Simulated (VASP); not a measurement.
Input of a VASP 6.6.1 run:

INCAR

```
SYSTEM = MnO
  PREC = Accurate
  ENCUT = 600
  EDIFF = 1E-6
  ISMEAR = 1
  SIGMA = 0.1
  LREAL = .FALSE.
  LASPH = .TRUE.
  NELM = 200
  ALGO = Normal
  ISIF = 2
  LWAVE = .FALSE.
  LCHARG = .TRUE.
  ISPIN = 2
  MAGMOM = 4 0
  LORBIT = 11
  LMAXMIX = 4
  LDAU = .TRUE.
  LDAUTYPE = 2
  LDAUL = 2 -1
  LDAUU = 1 0
  LDAUJ = 0 0
  LDAUPRINT = 1
  GGA = PS
  LELF = .TRUE.
  LVHAR = .TRUE.
  NBANDS = 20
  GGA_COMPAT = .FALSE.
```

The input KPOINTS:

```
regular mesh
0
G
  9 9 9
  0 0 0
```

Contents of POSCAR:

```
MnO
1.0
    0.0000000000      2.2230000000      2.2230000000
    2.2230000000      0.0000000000      2.2230000000
    2.2230000000      2.2230000000      0.0000000000
Mn O
1 1
Direct
    0.0000000000      0.0000000000      0.0000000000
    0.5000000000      0.5000000000      0.5000000000
```

Potentials or basis: VASP PAW PBE potentials, release 64 (Mn_pv, O).

Run with:

```console
$ cat potpaw_PBE.64/Mn_pv/POTCAR potpaw_PBE.64/O/POTCAR > POTCAR
$ mpirun -np 1 vasp_std > vasp.out
```

(1) Predict the pressure.

(2) Predict the net moment.

## Answers

(1) -2.3 GPa.

(2) 4.94 μB per cell.

Caveat: the PAW data sets were made with another functional, which shifts forces and pressure a little; a cell with one magnetic atom can't hold antiferromagnetic order, which such compounds often take.

Run time: the PBEsol+U single point behind this (2 atoms in its input) needed 65 s of wall time on one MPI rank of Intel Xeon 8481C. The host was shared with other jobs.
